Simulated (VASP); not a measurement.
Input of a VASP 6.6.1 run:

POSCAR

```
PbSe
1.0
    0.0000000000      3.1094523063      3.1094523063
    3.1094523063      0.0000000000      3.1094523063
    3.1094523063      3.1094523063      0.0000000000
Pb Se
1 1
Direct
    0.5000000000      0.5000000000      0.5000000000
    0.0000000000      0.0000000000      0.0000000000
```

INCAR.step1

```
PREC = Accurate ; ENCUT = 520
ISMEAR = 0 ; SIGMA = 0.05
LREAL = F ; LASPH = T
NELM = 100 ; NBANDS = 17
GGA = PE ; ALGO = Normal
EDIFF = 1E-4 ; LWAVE = T
LCHARG = F
```

The input INCAR.step2:

```
PREC = Accurate ; ENCUT = 520
EDIFF = 1E-7 ; ISMEAR = 0
SIGMA = 0.05 ; LREAL = F
LASPH = T ; NELM = 100
ALGO = Normal ; ISIF = 2
LWAVE = F ; LCHARG = F
METAGGA = R2SCAN ; LMIXTAU = T
NBANDS = 17 ; ISTART = 1
```

The input KPOINTS:

```
Automatic mesh
0
Gamma
  10 10 10
```

Potentials or basis: VASP PAW PBE potentials, release 64 (Pb_d, Se).

Run with:

```bash
$ cat potpaw_PBE.64/Pb_d/POTCAR potpaw_PBE.64/Se/POTCAR > POTCAR
$ cp INCAR.step1 INCAR
$ mpirun -np 1 vasp_std > vasp.out
$ cp INCAR.step2 INCAR
$ mpirun -np 1 vasp_std > vasp.out
```

Question: Predict the pressure.

Answer: -1.0 GPa.

Question: What does it give for the band gap on the k mesh?

Answer: 0.73 eV.

Caveat: the PAW data sets were made with another functional, which shifts forces and pressure a little; spin-orbit coupling is left out, which moves the levels of the heavy elements. A k mesh can miss the band edges.

The r2SCAN single point behind this (2 atoms in its input) needed 84 s of wall time on one MPI rank of Intel Xeon 6975P-C (Granite Rapids). The host was shared with other jobs.
